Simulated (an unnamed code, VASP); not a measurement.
One calculation of BN, two programs

```
B N
1.0
     0.02088    1.78394    1.78394
     1.78394    0.02088    1.78394
     1.78394    1.78394    0.02088
B N
1 1
Direct
  0.00022 0.00022 0.00022
  0.24978 0.24978 0.24978
```

Change from the starting cell: strained cell.

Alike in both runs: functional LDA; k mesh 9 × 9 × 9; occupations gaussian, width 0.02 eV; no spin polarisation.

The unnamed code relaxed the structure, and its values are those at the end. VASP's run is a single point on that final structure, the one shown.

|  | VASP | unnamed code |
| --- | --- | --- |
| version | VASP 6.6.1 | unnamed code |
| potentials or method | VASP PAW LDA potentials, release 64 (B, N), cutoff 600 eV | scalar-relativistic, plane waves, PAW |
| valence electrons in the cell | 8 | 8 |

|  | VASP | unnamed code | unnamed code less VASP |
| --- | --- | --- | --- |
| gap on the k mesh at the Fermi level (eV) | 4.52 | 4.53 | +0.011 |
| least direct gap on the mesh (eV) | 8.54 | 8.55 | +0.006 |
| pressure (GPa) | 13.0 | 11.8 | -1.15 |

LDA's correlation is that of Perdew and Zunger in VASP and of Perdew and Wang (1992) in the unnamed code. The unnamed code's warnings: stress scf threshold loose.

Run times:

- unnamed code: 0.51 s of wall time on 4 threads of an Intel Xeon 6975P-C (Granite Rapids), started by `dft run input.yaml --threads 4 --pin off --max-ram 10240MiB --backend cpu --events-out ev --progress --plain --runs-dir out`.

Each time is that of a single run on a shared host, so it is rough. The unnamed code's time covers its whole relaxation, of 2 steps. The unnamed code was a development build.
